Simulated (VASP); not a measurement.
# GaAs (F-43m) in VASP: single point with LDA

Aim: the single point of GaAs with LDA.

All numbers are computed with VASP 6.6.1; they aren't measurements. Logs are shortened: lines on timing, memory, paths and dates and some standing lists are left out, and cuts for length are marked.

## Step 1: The cell of the first run

The structure is cubic, space group F-43m (No. 216). The conventional cell has a = 5.603 Å, b = 5.603 Å, c = 5.603 Å, α = 90.00°, β = 90.00°, γ = 90.00°. Within 3.2 Å of Ga (site symmetry -43m) lie 4 As at 2.43 Å. As (site symmetry -43m) has 4 Ga at 2.43 Å within 3.2 Å.

## Step 2: Single point, LDA

The input, INCAR:

```
PREC     = Accurate       # precision mode
ENCUT    = 500            # plane-wave cutoff, eV
EDIFF    = 1E-6           # SCF threshold, eV
ISMEAR   = 0              # smearing method
SIGMA    = 0.02           # smearing width, eV
LREAL    = F              # projectors in reciprocal space
LASPH    = T              # aspherical terms in the spheres
NELM     = 120            # most SCF steps
ALGO     = Normal         # electronic algorithm
ISIF     = 2              # what is computed and relaxed
LWAVE    = F              # write WAVECAR
LCHARG   = F              # write CHGCAR
GGA      = CA             # functional
NBANDS   = 16             # bands
GGA_COMPAT= F
```

The input, KPOINTS:

```
Automatic mesh
0
Gamma
  18 18 18
```

The input, POSCAR:

```
GaAs
1.0
    0.0000000000      2.8017155356      2.8017155356
    2.8017155356      0.0000000000      2.8017155356
    2.8017155356      2.8017155356      0.0000000000
Ga As
1 1
Direct
    0.0000000000      0.0000000000      0.0000000000
    0.2500000000      0.2500000000      0.2500000000
```

Potentials or basis: VASP PAW LDA potentials, release 64 (Ga_d, As).

Command:

```sh
$ cat potpaw_LDA.64/Ga_d/POTCAR potpaw_LDA.64/As/POTCAR > POTCAR
$ mpirun -np 1 vasp_std > vasp.out
```

OUTCAR:

```text
PREC = Accurate
   ENCUT = 500
   EDIFF = 1E-6
   ISMEAR = 0
   LREAL = F
   LASPH = T
   NELM = 120
   ISIF = 2
   GGA = CA

 ion  position               nearest neighbor table
   1  0.000  0.000  0.000-   2 2.43   2 2.43   2 2.43   2 2.43
   2  0.250  0.250  0.250-   1 2.43   1 2.43   1 2.43   1 2.43

  LATTYP: Found a face centered cubic cell.
 ALAT       =     5.6034310712

  Lattice vectors:

 A1 = (   0.0000000000,   2.8017155356,   2.8017155356)
 A2 = (   2.8017155356,   0.0000000000,   2.8017155356)
 A3 = (   2.8017155356,   2.8017155356,   0.0000000000)

Analysis of symmetry for initial positions (statically):
=====================================================================
 Subroutine PRICEL returns:
 Original cell was already a primitive cell.

 Routine SETGRP: Setting up the symmetry group for a
 face centered cubic supercell.

 Subroutine GETGRP returns: Found 24 space group operations
 (whereof 24 operations were pure point group operations)
 out of a pool of 48 trial point group operations.

The static configuration has the point symmetry T_d .

Analysis of symmetry for dynamics (positions and initial velocities):
=====================================================================
 Subroutine PRICEL returns:
 Original cell was already a primitive cell.

 Routine SETGRP: Setting up the symmetry group for a
 face centered cubic supercell.

 Subroutine GETGRP returns: Found 24 space group operations
 (whereof 24 operations were pure point group operations)
 out of a pool of 48 trial point group operations.

The dynamic configuration has the point symmetry T_d .

 Subroutine INISYM returns: Found 24 space group operations
 (whereof 24 operations are pure point group operations),
 and found     1 'primitive' translations

----------------------------------------------------------------------------------------

                                     Primitive cell

  volume of cell :      43.9847

  direct lattice vectors                    reciprocal lattice vectors
     0.000000000  2.801715536  2.801715536    -0.178462086  0.178462086  0.178462086
     2.801715536  0.000000000  2.801715536     0.178462086 -0.178462086  0.178462086
     2.801715536  2.801715536  0.000000000     0.178462086  0.178462086 -0.178462086

  length of vectors
     3.962224108  3.962224108  3.962224108     0.309105401  0.309105401  0.309105401

  position of ions in fractional coordinates (direct lattice)
     0.000000000  0.000000000  0.000000000
     0.250000000  0.250000000  0.250000000

  ion indices of the primitive-cell ions
   primitive index   ion index
                 1           1
                 2           2

----------------------------------------------------------------------------------------

 KPOINTS: Automatic mesh

Automatic generation of k-mesh.
 Grid dimensions read from file:
 generate k-points for:   18   18   18

 Generating k-lattice:

  Cartesian coordinates                     Fractional coordinates (reciprocal lattice)
    -0.009914560  0.009914560  0.009914560     0.055555556  0.000000000  0.000000000
     0.009914560 -0.009914560  0.009914560     0.000000000  0.055555556  0.000000000
     0.009914560  0.009914560 -0.009914560     0.000000000  0.000000000  0.055555556

  Length of vectors
     0.017172522  0.017172522  0.017172522

  Shift w.r.t. Gamma in fractional coordinates (k-lattice)
     0.000000000  0.000000000  0.000000000

 Subroutine IBZKPT returns following result:
 ===========================================

 Found    195 irreducible k-points:

 Following reciprocal coordinates:
            Coordinates               Weight
  0.000000  0.000000  0.000000      1.000000
  0.055556  0.000000  0.000000      8.000000
  0.111111  0.000000  0.000000      8.000000
  0.166667  0.000000  0.000000      8.000000
  0.222222  0.000000  0.000000      8.000000
  0.277778  0.000000  0.000000      8.000000
[... 16 lines left out ...]
 -0.277778  0.055556  0.000000     24.000000
 -0.222222  0.055556  0.000000     24.000000
 [... further k-points ...]
   k-points           NKPTS =    195   k-points in BZ     NKDIM =    195   number of bands    NBANDS=     16
   number of dos      NEDOS =    301   number of ions     NIONS =      2
   total plane-waves  NPLWV =  27000
   dimension x,y,z NGX =    30 NGY =   30 NGZ =   30
   dimension x,y,z NGXF=    60 NGYF=   60 NGZF=   60
   ions per type =               1   1
   NGX,Y,Z   is equivalent  to a cutoff of  12.59, 12.59, 12.59 a.u.
   NGXF,Y,Z  is equivalent  to a cutoff of  25.17, 25.17, 25.17 a.u.
 SYSTEM =  unknown system
   PREC   = accura    normal or accurate (medium, high low for compatibility)
   ISTART =      0    job   : 0-new  1-cont  2-samecut
   ICHARG =      2    charge: 1-file 2-atom 10-const
   ISPIN  =      1    spin polarized calculation?
   LNONCOLLINEAR =      F non collinear calculations
   LSORBIT =      F    spin-orbit coupling
   LASPH  =      T    aspherical Exc in radial PAW
   ENCUT  =  500.0 eV  36.75 Ry    6.06 a.u.   7.22  7.22  7.22*2*pi/ulx,y,z
   NELM   =    120;   NELMIN=  2; NELMDL= -5     # of ELM steps
   EDIFF  = 0.1E-05   stopping-criterion for ELM
   LREAL  =      F    real-space projection
   EDIFFG = 0.1E-04   stopping-criterion for IOM
   NSW    =      0    number of steps for IOM
   IBRION =     -1    ionic relax: 0-MD 1-quasi-New 2-CG
   NFREE  =      0    steps in history (QN), initial steepest desc. (CG)
   ISIF   =      2    stress and relaxation
   ISYM   =      2    0-nonsym 1-usesym 2-fastsym
   POTIM  = 0.5000    time-step for ionic-motion
   TEBEG  =    0.0;   TEEND  =   0.0 temperature during run
   PSTRESS=    0.0 pullay stress
   NELECT =      18.0000    total number of electrons
   NUPDOWN=      -1.0000    fix difference up-down
   EMIN   =  10.00;   EMAX   =-10.00  energy-range for DOS
   EFERMI =   0.00;   METHOD = LEGACY
   ISMEAR =     0;   SIGMA  =   0.02  broadening in eV -4-tet -1-fermi 0-gaus
   EFERMI_NEDOS =   21; number of points for ismear=-14 and -15
   IALGO  =     38    algorithm
   IMIX   =      4    mixing-type and parameters
     AMIX     =   0.40;   BMIX     =  1.00
     AMIX_MAG =   1.60;   BMIX_MAG =  1.00
  volume/ion in A,a.u.               =      21.99       148.41
  Fermi-wavevector in a.u.,A,eV,Ry     =   1.215435  2.296839 20.099635  1.477281
  Thomas-Fermi vector in A             =   2.350822
   LORBIT       =      0    0 simple, 1 ext, 2 COOP (PROOUT), +10 PAW based schemes
   GGA     = CA    functional components
   LHFCALC =     F    Hartree Fock is set to
   AEXX    =    0.0000 exact exchange contribution
   IVDW    =     0    specifies the selected vdW correction
   LEPSILON=     F    determine dielectric tensor
   LRPA    =     F    only Hartree local field effects (RPA)
 non-spin polarized calculation
 Gauss-broadening in eV      SIGMA  =   0.02
  energy-cutoff  :      500.00
  volume of cell :       43.98
 maximum number of plane-waves:      1139
 NGX is ok and might be reduce to    30

 number of electron      18.0000013 magnetization

 Free energy of the ion-electron system (eV)
  ---------------------------------------------------
  ext. energy  EPLUGINS =         0.00000000
  ---------------------------------------------------
  free energy    TOTEN  =        -9.64239030 eV

  energy without entropy =       -9.64239030  energy(sigma->0) =       -9.64239030

 E-fermi :   4.2240     XC(G=0): -10.0313

 val. band max:        4.0589958727   @ k =   0.0000   0.0000   0.0000
 cond. band min:       4.5943411193   @ k =   0.0000   0.0000   0.0000
 fundamental gap:      0.5353452466
 Fermi energy:         4.2239765078

 k-point     1 :       0.0000    0.0000    0.0000
  band No.  band energies     occupation
      1     -10.9184      2.00000
      2     -10.9184      2.00000
      3     -10.9184      2.00000
      4     -10.8335      2.00000
      5     -10.8335      2.00000
      6      -8.9005      2.00000
[... 8 lines left out ...]
     15      14.2982      0.00000
     16      14.2982      0.00000

 k-point     2 :       0.0556    0.0000    0.0000
  band No.  band energies     occupation
      1     -10.9215      2.00000
      2     -10.9176      2.00000
      3     -10.9176      2.00000
      4     -10.8336      2.00000
      5     -10.8336      2.00000
      6      -8.8626      2.00000
[... 8 lines left out ...]
     15      13.9587      0.00000
     16      13.9587      0.00000

 k-point     3 :       0.1111    0.0000    0.0000
  band No.  band energies     occupation
      1     -10.9302      2.00000
      2     -10.9153      2.00000
      3     -10.9153      2.00000
      4     -10.8337      2.00000
      5     -10.8337      2.00000
      6      -8.7503      2.00000
[... 8 lines left out ...]
     15      13.4658      0.00000
     16      13.4658      0.00000

 k-point     4 :       0.1667    0.0000    0.0000
  band No.  band energies     occupation
      1     -10.9429      2.00000
      2     -10.9120      2.00000
      3     -10.9120      2.00000
      4     -10.8337      2.00000
      5     -10.8337      2.00000
      6      -8.5679      2.00000
[... 8 lines left out ...]
     15      13.1265      0.00000
     16      13.1265      0.00000

 k-point     5 :       0.2222    0.0000    0.0000
  band No.  band energies     occupation
      1     -10.9575      2.00000
      2     -10.9081      2.00000
      3     -10.9081      2.00000
      4     -10.8335      2.00000
      5     -10.8335      2.00000
      6      -8.3232      2.00000
[... 8 lines left out ...]
     15      13.0392      0.00000
     16      13.0392      0.00000

 k-point     6 :       0.2778    0.0000    0.0000
  band No.  band energies     occupation
      1     -10.9722      2.00000
      2     -10.9045      2.00000
      3     -10.9045      2.00000
      4     -10.8329      2.00000
      5     -10.8329      2.00000
      6      -8.0285      2.00000
[... 8 lines left out ...]
     15      13.2551      0.00000
     16      13.2551      0.00000

 k-point     7 :       0.3333    0.0000    0.0000
  band No.  band energies     occupation
      1     -10.9853      2.00000
      2     -10.9014      2.00000
      3     -10.9014      2.00000
      4     -10.8318      2.00000
      5     -10.8318      2.00000
      6      -7.7053      2.00000
[... 8 lines left out ...]
     15      13.7649      0.00000
     16      13.7649      0.00000

 k-point     8 :       0.3889    0.0000    0.0000
  band No.  band energies     occupation
      1     -10.9955      2.00000
      2     -10.8992      2.00000
      3     -10.8992      2.00000
      4     -10.8307      2.00000
      5     -10.8307      2.00000
      6      -7.3909      2.00000
[... 8 lines left out ...]
     15      14.5071      0.00000
     16      14.5071      0.00000

 k-point     9 :       0.4444    0.0000    0.0000
  band No.  band energies     occupation
      1     -11.0020      2.00000
      2     -10.8979      2.00000
      3     -10.8979      2.00000
      4     -10.8298      2.00000
      5     -10.8298      2.00000
      6      -7.1471      2.00000
[... 8 lines left out ...]
     15      15.3868      0.00000
     16      15.3868      0.00000
[... 172 lines left out ...]
 k-point    19 :       0.5000    0.0556    0.0000
  band No.  band energies     occupation
      1     -11.0045      2.00000
      2     -10.8972      2.00000
      3     -10.8965      2.00000
      4     -10.8305      2.00000
      5     -10.8292      2.00000
      6      -7.0374      2.00000
[... 8 lines left out ...]
     15      15.5547      0.00000
     16      16.0067      0.00000

 k-point    20 :      -0.4444    0.0556    0.0000
  band No.  band energies     occupation
      1     -11.0038      2.00000
      2     -10.8971      2.00000
      3     -10.8969      2.00000
      4     -10.8301      2.00000
      5     -10.8298      2.00000
      6      -7.0696      2.00000
[... 8 lines left out ...]
     15      15.1886      0.00000
     16      15.8626      0.00000

 k-point    21 :      -0.3889    0.0556    0.0000
  band No.  band energies     occupation
      1     -10.9988      2.00000
      2     -10.8981      2.00000
      3     -10.8978      2.00000
      4     -10.8315      2.00000
      5     -10.8299      2.00000
      6      -7.2711      2.00000
[... 8 lines left out ...]
     15      14.2534      0.00000
     16      15.5959      0.00000

 k-point    22 :      -0.3333    0.0556    0.0000
  band No.  band energies     occupation
      1     -10.9900      2.00000
      2     -10.9003      2.00000
      3     -10.8994      2.00000
      4     -10.8330      2.00000
      5     -10.8305      2.00000
      6      -7.5688      2.00000
[... 8 lines left out ...]
     15      13.4589      0.00000
     16      14.8038      0.00000

 k-point    23 :      -0.2778    0.0556    0.0000
  band No.  band energies     occupation
      1     -10.9782      2.00000
      2     -10.9033      2.00000
      3     -10.9018      2.00000
      4     -10.8342      2.00000
      5     -10.8313      2.00000
      6      -7.8929      2.00000
[... 8 lines left out ...]
     15      12.9057      0.00000
     16      14.1652      0.00000

 k-point    24 :      -0.2222    0.0556    0.0000
  band No.  band energies     occupation
      1     -10.9644      2.00000
      2     -10.9070      2.00000
      3     -10.9050      2.00000
      4     -10.8349      2.00000
      5     -10.8321      2.00000
      6      -8.1988      2.00000
[... 8 lines left out ...]
     15      12.9665      0.00000
     16      13.8189      0.00000

 [... further k-points ...]
[... 5 lines left out ...]
  --------------------------------------------------------------------------------------
  -------------------------------------------------------------------------------------
  Total        0.0866731      0.0866731      0.0866731      0.0000000      0.0000000      0.0000000
  in kB        3.1571317      3.1571317      3.1571317      0.0000000      0.0000000      0.0000000
  external PRESSURE =       3.1571317 kB  Pullay stress =       0.0000000 kB

 VOLUME and BASIS-vectors are now :
 -----------------------------------------------------------------------------
  energy-cutoff  :      500.00
  volume of cell :       43.98
      direct lattice vectors                 reciprocal lattice vectors
     0.000000000  2.801715536  2.801715536    -0.178462086  0.178462086  0.178462086
     2.801715536  0.000000000  2.801715536     0.178462086 -0.178462086  0.178462086
     2.801715536  2.801715536  0.000000000     0.178462086  0.178462086 -0.178462086

 POSITION                                       TOTAL-FORCE (eV/Angst)
 -----------------------------------------------------------------------------------
      0.00000      0.00000      0.00000        -0.000000     -0.000000     -0.000000
      1.40086      1.40086      1.40086         0.000000      0.000000      0.000000
 -----------------------------------------------------------------------------------
    total drift:                               -0.000000     -0.000000     -0.000000

  FREE ENERGIE OF THE ION-ELECTRON SYSTEM (eV)
  ---------------------------------------------------
  free  energy   TOTEN  =        -9.6423903034 eV

  energy  without entropy=       -9.6423903034  energy(sigma->0) =       -9.64239030
```

Wall time 3.5 min (1 thread of Intel Xeon (Emerald Rapids), shared host); peak memory 0.26 GiB.

Results:

| Property | Result |
| --- | --- |
| Free energy | -9.6424 eV |
| Pressure | 0.3 GPa |
| Band gap on the k mesh | 0.54 eV |

Levels at points of the mesh, in eV from the valence-band top:
| k point | band 6 | band 7 | band 8 | band 9 | band 10 | band 11 | band 12 | band 13 |
| --- | --- | --- | --- | --- | --- | --- | --- | --- |
| (0.00, 0.00, 0.00) | -12.96 | 0.00 | 0.00 | 0.00 | 0.54 | 3.68 | 3.68 | 3.68 |
| (0.50, 0.00, 0.00) | -11.11 | -6.84 | -1.19 | -1.19 | 0.94 | 4.59 | 4.59 | 7.59 |
| (0.50, 0.50, 0.00) | -10.34 | -7.00 | -2.79 | -2.79 | 1.29 | 1.54 | 10.26 | 10.26 |

Caveat: semilocal functionals underestimate gaps, and a narrow one can read as zero.
